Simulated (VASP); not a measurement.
Here is a VASP 6.6.1 calculation.

File INCAR:

```
SYSTEM = FeSi
ALGO = Normal
EDIFF = 1E-8
ENCUT = 520
GGA = PE
IBRION = 8
ISIF = 2
ISMEAR = 0
KPAR = 2
LASPH = .True.
LCHARG = .True.
LREAL = .False.
LWAVE = .False.
NBANDS = 34
NELM = 60
NSW = 1
PREC = Accurate
SIGMA = 0.01
```

File KPOINTS:

```
k-points
0
Gamma
  8 8 8
  0 0 0
```

The input POSCAR:

```
FeSi
1.0
    4.5507000000      0.0000000000      0.0000000000
    0.0000000000      4.5507000000      0.0000000000
    0.0000000000      0.0000000000      4.5507000000
Fe Si
4 4
Direct
    0.1322402737      0.1322402737      0.1322402737
    0.3677597263      0.8677597263      0.6322402737
    0.6322402737      0.3677597263      0.8677597263
    0.8677597263      0.6322402737      0.3677597263
    0.8390572597      0.8390572597      0.8390572597
    0.6609427403      0.1609427403      0.3390572597
    0.3390572597      0.6609427403      0.1609427403
    0.1609427403      0.3390572597      0.6609427403
```

Potentials or basis: VASP PAW PBE potentials, release 64 (Fe, Si).

Command:

```bash
$ cat potpaw_PBE.64/Fe/POTCAR potpaw_PBE.64/Si/POTCAR > POTCAR
$ mpirun -np 2 vasp_std > vasp.out
```

(1) Predict the highest phonon frequency at Γ.

Answers

(1) 424 cm⁻¹.

Caveat: the cell stands under pressure or tension, which shifts response properties; the run has no spin polarisation.

The PBE phonon run behind this took 10 min of wall time on 2 MPI ranks of Intel Xeon 6975P-C (Granite Rapids). The host was shared with other jobs, which can slow a run.
